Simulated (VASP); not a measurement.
# ZnS (I-4m2) in VASP: single point with HSE06

Aim: the single point of ZnS with HSE06.

All numbers are computed with VASP 6.6.1; they aren't measurements. Logs are shortened: lines on timing, memory, paths and dates and some standing lists are left out, and cuts for length are marked.

## 1. The cell of the first run

The structure is tetragonal, space group I-4m2 (No. 119). The conventional cell has a = 3.810 Å, b = 3.810 Å, c = 5.227 Å, α = 90.00°, β = 90.00°, γ = 90.00°. Zn (site symmetry -4m2) has 4 S at 2.31 Å within 3.1 Å. S (site symmetry -4m2) has 4 Zn at 2.31 Å within 3.1 Å.

## 2. Single point, HSE06 (uniaxial z strain -3.0%)

The input, POSCAR:

```
ZnS
1.0
    0.0000000000      2.6940858315      2.6132632566
    2.6940858315      0.0000000000      2.6132632566
    2.6940858315      2.6940858315      0.0000000000
Zn S
1 1
Direct
    0.0000000000      0.0000000000      0.0000000000
    0.2500000000      0.2500000000      0.2500000000
```

The input, INCAR.step1:

```
  ALGO = Normal
  EDIFF = 1E-5
  ENCUT = 520
  GGA = PE
  ISIF = 2
  ISMEAR = 0
  LASPH = T
  LCHARG = F
  LREAL = F
  LWAVE = T
  NBANDS = 16
  NELM = 80
  PREC = Accurate
  SIGMA = 0.01
```

The input, INCAR.step2:

```
  ALGO = Normal
  EDIFF = 1E-6
  ENCUT = 520
  GGA = PE
  HFSCREEN = 0.2079
  ISIF = 2
  ISMEAR = 0
  ISTART = 1
  LASPH = T
  LCHARG = F
  LHFCALC = T
  LREAL = F
  LWAVE = F
  NBANDS = 16
  NELM = 80
  PREC = Accurate
  PRECFOCK = Normal
  SIGMA = 0.01
```

The input, KPOINTS:

```
k-points
0
Gamma
  6 6 6
```

Potentials or basis: VASP PAW PBE potentials, release 64 (Zn, S).

Command:

```console
$ cat potpaw_PBE.64/Zn/POTCAR potpaw_PBE.64/S/POTCAR > POTCAR
$ cp INCAR.step1 INCAR
$ mpirun -np 1 vasp_std > vasp.out
$ cp INCAR.step2 INCAR
$ mpirun -np 1 vasp_std > vasp.out
```

OUTCAR:

```text
EDIFF = 1E-6
   ENCUT = 520
   GGA = PE
   HFSCREEN = 0.2079
   ISIF = 2
   ISMEAR = 0
   ISTART = 1
   LASPH = T
   LHFCALC = T
   LREAL = F
   NELM = 80
   PREC = Accurate
   PRECFOCK = Normal

 ion  position               nearest neighbor table
   1  0.000  0.000  0.000-   2 2.31   2 2.31   2 2.31   2 2.31
   2  0.250  0.250  0.250-   1 2.31   1 2.31   1 2.31   1 2.31

  LATTYP: Found a body centered tetragonal cell.
 ALAT       =     3.8100127211
 C/A-ratio  =     1.3717871555

  Lattice vectors:

 A1 = (   0.0000000000,  -2.6940858315,  -2.6132632566)
 A2 = (   0.0000000000,   2.6940858315,  -2.6132632566)
 A3 = (   2.6940858315,   0.0000000000,   2.6132632566)

Analysis of symmetry for initial positions (statically):
=====================================================================
 Subroutine PRICEL returns:
 Original cell was already a primitive cell.

 Routine SETGRP: Setting up the symmetry group for a
 body centered tetragonal supercell.

 Subroutine GETGRP returns: Found  8 space group operations
 (whereof  8 operations were pure point group operations)
 out of a pool of 16 trial point group operations.

The static configuration has the point symmetry D_2d.

Analysis of symmetry for dynamics (positions and initial velocities):
=====================================================================
 Subroutine PRICEL returns:
 Original cell was already a primitive cell.

 Routine SETGRP: Setting up the symmetry group for a
 body centered tetragonal supercell.

 Subroutine GETGRP returns: Found  8 space group operations
 (whereof  8 operations were pure point group operations)
 out of a pool of 16 trial point group operations.

The dynamic configuration has the point symmetry D_2d.

 Subroutine INISYM returns: Found  8 space group operations
 (whereof  8 operations are pure point group operations),
 and found     1 'primitive' translations

----------------------------------------------------------------------------------------

                                     Primitive cell

  volume of cell :      37.9346

  direct lattice vectors                    reciprocal lattice vectors
     0.000000000  2.694085831  2.613263257    -0.185591711  0.185591711  0.191331661
     2.694085831  0.000000000  2.613263257     0.185591711 -0.185591711  0.191331661
     2.694085831  2.694085831  0.000000000     0.185591711  0.185591711 -0.191331661

  length of vectors
     3.753297659  3.753297659  3.810012721     0.324802049  0.324802049  0.324802049

  position of ions in fractional coordinates (direct lattice)
     0.000000000  0.000000000  0.000000000
     0.250000000  0.250000000  0.250000000

  ion indices of the primitive-cell ions
   primitive index   ion index
                 1           1
                 2           2

----------------------------------------------------------------------------------------

 KPOINTS: k-points

Automatic generation of k-mesh.
 Grid dimensions read from file:
 generate k-points for:    6    6    6

 Generating k-lattice:

  Cartesian coordinates                     Fractional coordinates (reciprocal lattice)
    -0.030931952  0.030931952  0.031888610     0.166666667  0.000000000  0.000000000
     0.030931952 -0.030931952  0.031888610     0.000000000  0.166666667  0.000000000
     0.030931952  0.030931952 -0.031888610     0.000000000  0.000000000  0.166666667

  Length of vectors
     0.054133675  0.054133675  0.054133675

  Shift w.r.t. Gamma in fractional coordinates (k-lattice)
     0.000000000  0.000000000  0.000000000

 Subroutine IBZKPT returns following result:
 ===========================================

 Found     30 irreducible k-points:

 Following reciprocal coordinates:
            Coordinates               Weight
  0.000000  0.000000  0.000000      1.000000
  0.166667  0.000000  0.000000      8.000000
  0.333333  0.000000  0.000000      8.000000
  0.500000  0.000000  0.000000      4.000000
  0.166667  0.166667  0.000000      2.000000
  0.333333  0.166667  0.000000      8.000000
[... 16 lines left out ...]
  0.333333  0.000000  0.333333      4.000000
  0.500000 -0.000000  0.333333     16.000000
 [... further k-points ...]
   k-points           NKPTS =     30   k-points in BZ     NKDIM =    216   number of bands    NBANDS=     16
   number of dos      NEDOS =    301   number of ions     NIONS =      2
   total plane-waves  NPLWV =  21952
   dimension x,y,z NGX =    28 NGY =   28 NGZ =   28
   dimension x,y,z NGXF=    56 NGYF=   56 NGZF=   56
   ions per type =               1   1
   NGX,Y,Z   is equivalent  to a cutoff of  12.40, 12.40, 12.22 a.u.
   NGXF,Y,Z  is equivalent  to a cutoff of  24.80, 24.80, 24.44 a.u.
 SYSTEM =  unknown system
   PREC   = accura    normal or accurate (medium, high low for compatibility)
   ISTART =      1    job   : 0-new  1-cont  2-samecut
   ICHARG =      0    charge: 1-file 2-atom 10-const
   ISPIN  =      1    spin polarized calculation?
   LNONCOLLINEAR =      F non collinear calculations
   LSORBIT =      F    spin-orbit coupling
   LASPH  =      T    aspherical Exc in radial PAW
   ENCUT  =  520.0 eV  38.22 Ry    6.18 a.u.   6.98  6.98  7.08*2*pi/ulx,y,z
   NELM   =     80;   NELMIN=  2; NELMDL=  0     # of ELM steps
   EDIFF  = 0.1E-05   stopping-criterion for ELM
   LREAL  =      F    real-space projection
   EDIFFG = 0.1E-04   stopping-criterion for IOM
   NSW    =      0    number of steps for IOM
   IBRION =     -1    ionic relax: 0-MD 1-quasi-New 2-CG
   NFREE  =      0    steps in history (QN), initial steepest desc. (CG)
   ISIF   =      2    stress and relaxation
   ISYM   =      3    0-nonsym 1-usesym 2-fastsym
   POTIM  = 0.5000    time-step for ionic-motion
   TEBEG  =    0.0;   TEEND  =   0.0 temperature during run
   PSTRESS=    0.0 pullay stress
   NELECT =      18.0000    total number of electrons
   NUPDOWN=      -1.0000    fix difference up-down
   EMIN   =  10.00;   EMAX   =-10.00  energy-range for DOS
   EFERMI =   0.00;   METHOD = LEGACY
   ISMEAR =     0;   SIGMA  =   0.01  broadening in eV -4-tet -1-fermi 0-gaus
   EFERMI_NEDOS =   21; number of points for ismear=-14 and -15
   IALGO  =     38    algorithm
   IMIX   =      1    mixing-type and parameters
     AMIX     =   0.40;   BMIX     =  1.00
     AMIX_MAG =   1.60;   BMIX_MAG =  1.00
  volume/ion in A,a.u.               =      18.97       128.00
  Fermi-wavevector in a.u.,A,eV,Ry     =   1.276891  2.412973 22.183611  1.630449
  Thomas-Fermi vector in A             =   2.409521
   LORBIT       =      0    0 simple, 1 ext, 2 COOP (PROOUT), +10 PAW based schemes
   GGA     = PE    functional components
   LHFCALC =     T    Hartree Fock is set to
   PRECFOCK=normal    Normal, Fast or Accurate (Low or Medium for compatibility)
   ENCUT4O =  -1.0   cutoff for four orbital integrals eV
   NKREDX  =     1    reduce k-point grid by
   NKREDY  =     1    reduce k-point grid by
   NKREDZ  =     1    reduce k-point grid by
   AEXX    =    0.2500 exact exchange contribution
   HFSCREEN=    0.2079 screening length (either q_TF or 0.3 A-1)
   HFSCREENC=   0.2079 screening length for correlation (either q_TF or 0.3 A-1)
   ENCUTFOCK=  -1.0 apply spherical cutoff to Coloumb kernel
   IVDW    =     0    specifies the selected vdW correction
   LEPSILON=     F    determine dielectric tensor
   LRPA    =     F    only Hartree local field effects (RPA)
 non-spin polarized calculation
 Gauss-broadening in eV      SIGMA  =   0.01
  energy-cutoff  :      520.00
  volume of cell :       37.93
 maximum number of plane-waves:      1031
  NGX = 24; NGY = 24; NGZ = 24

 number of electron      18.0000012 magnetization

 Free energy of the ion-electron system (eV)
  ---------------------------------------------------
  ext. energy  EPLUGINS =         0.00000000
  ---------------------------------------------------
  free energy    TOTEN  =        -8.34472536 eV

  energy without entropy =       -8.34472536  energy(sigma->0) =       -8.34472536

 E-fermi :   1.9354     XC(G=0):  -8.1187

 val. band max:        1.8208932251   @ k =   0.0000   0.0000   0.0000
 cond. band min:       5.2616557884   @ k =   0.0000   0.0000   0.0000
 fundamental gap:      3.4407625633
 Fermi energy:         1.9353718000

 k-point     1 :       0.0000    0.0000    0.0000
  band No.  band energies     occupation
      1     -12.8649      2.00000
      2      -6.2449      2.00000
      3      -6.2449      2.00000
      4      -6.2298      2.00000
      5      -5.7560      2.00000
      6      -5.7475      2.00000
[... 8 lines left out ...]
     15      15.2053      0.00000
     16      15.4247      0.00000

 k-point     2 :       0.1667    0.0000    0.0000
  band No.  band energies     occupation
      1     -12.6312      2.00000
      2      -6.2098      2.00000
      3      -6.2093      2.00000
      4      -6.1930      2.00000
      5      -5.7561      2.00000
      6      -5.7513      2.00000
[... 8 lines left out ...]
     15      14.2497      0.00000
     16      16.0382      0.00000

 k-point     3 :       0.3333    0.0000    0.0000
  band No.  band energies     occupation
      1     -12.1026      2.00000
      2      -6.1530      2.00000
      3      -6.1356      2.00000
      4      -5.9635      2.00000
      5      -5.7432      2.00000
      6      -5.7380      2.00000
[... 8 lines left out ...]
     15      14.8640      0.00000
     16      15.1950      0.00000

 k-point     4 :       0.5000    0.0000    0.0000
  band No.  band energies     occupation
      1     -11.7982      2.00000
      2      -6.1336      2.00000
      3      -6.1121      2.00000
      4      -5.7308      2.00000
      5      -5.7170      2.00000
      6      -5.4969      2.00000
[... 8 lines left out ...]
     15      16.7320      0.00000
     16      17.0128      0.00000
[... 324 lines left out ...]
 k-point    22 :      -0.3333    0.5000    0.1667
  band No.  band energies     occupation
      1     -11.4173      2.00000
      2      -6.0849      2.00000
      3      -5.9646      2.00000
      4      -5.8599      2.00000
      5      -5.7201      2.00000
      6      -5.2887      2.00000
[... 8 lines left out ...]
     15      17.5447      0.00000
     16      18.4285      0.00000

 k-point    23 :       0.3333    0.0000    0.3333
  band No.  band energies     occupation
      1     -11.8638      2.00000
      2      -6.1747      2.00000
      3      -6.0139      2.00000
      4      -5.9848      2.00000
      5      -5.7481      2.00000
      6      -5.6948      2.00000
[... 8 lines left out ...]
     15      16.4396      0.00000
     16      20.5499      0.00000

 k-point    24 :       0.5000   -0.0000    0.3333
  band No.  band energies     occupation
      1     -11.5577      2.00000
      2      -6.1152      2.00000
      3      -5.9553      2.00000
      4      -5.9060      2.00000
      5      -5.7002      2.00000
      6      -5.4993      2.00000
[... 8 lines left out ...]
     15      17.0996      0.00000
     16      18.5935      0.00000

 [... further k-points ...]
[... 5 lines left out ...]
  --------------------------------------------------------------------------------------
  -------------------------------------------------------------------------------------
  Total        0.9125319      0.9125319      1.1851409      0.0000000      0.0000000      0.0000000
  in kB       38.5409666     38.5409666     50.0546633      0.0000000      0.0000000      0.0000000
  external PRESSURE =      42.3788655 kB  Pullay stress =       0.0000000 kB

 VOLUME and BASIS-vectors are now :
 -----------------------------------------------------------------------------
  energy-cutoff  :      520.00
  volume of cell :       37.93
      direct lattice vectors                 reciprocal lattice vectors
     0.000000000  2.694085831  2.613263257    -0.185591711  0.185591711  0.191331661
     2.694085831  0.000000000  2.613263257     0.185591711 -0.185591711  0.191331661
     2.694085831  2.694085831  0.000000000     0.185591711  0.185591711 -0.191331661

 POSITION                                       TOTAL-FORCE (eV/Angst)
 -----------------------------------------------------------------------------------
      0.00000      0.00000      0.00000         0.000000      0.000000      0.000000
      1.34704      1.34704      1.30663        -0.000000     -0.000000     -0.000000
 -----------------------------------------------------------------------------------
    total drift:                                0.000002      0.000002     -0.000004

  FREE ENERGIE OF THE ION-ELECTRON SYSTEM (eV)
  ---------------------------------------------------
  free  energy   TOTEN  =        -8.3447253594 eV

  energy  without entropy=       -8.3447253594  energy(sigma->0) =       -8.34472536
```

Run time: 2.1 h. Hardware: 1 thread of Oxide Virtual Turin-like, shared host; peak memory 0.25 GiB.

Results:

- Free energy: -8.3447 eV
- Pressure: 4.2 GPa
- Band gap on the k mesh: 3.44 eV

Caveat: the cell differs from its parent crystal (uniaxial z strain -3.0%); the cell stands under pressure; the PAW data sets were made with another functional, which shifts forces and pressure a little.
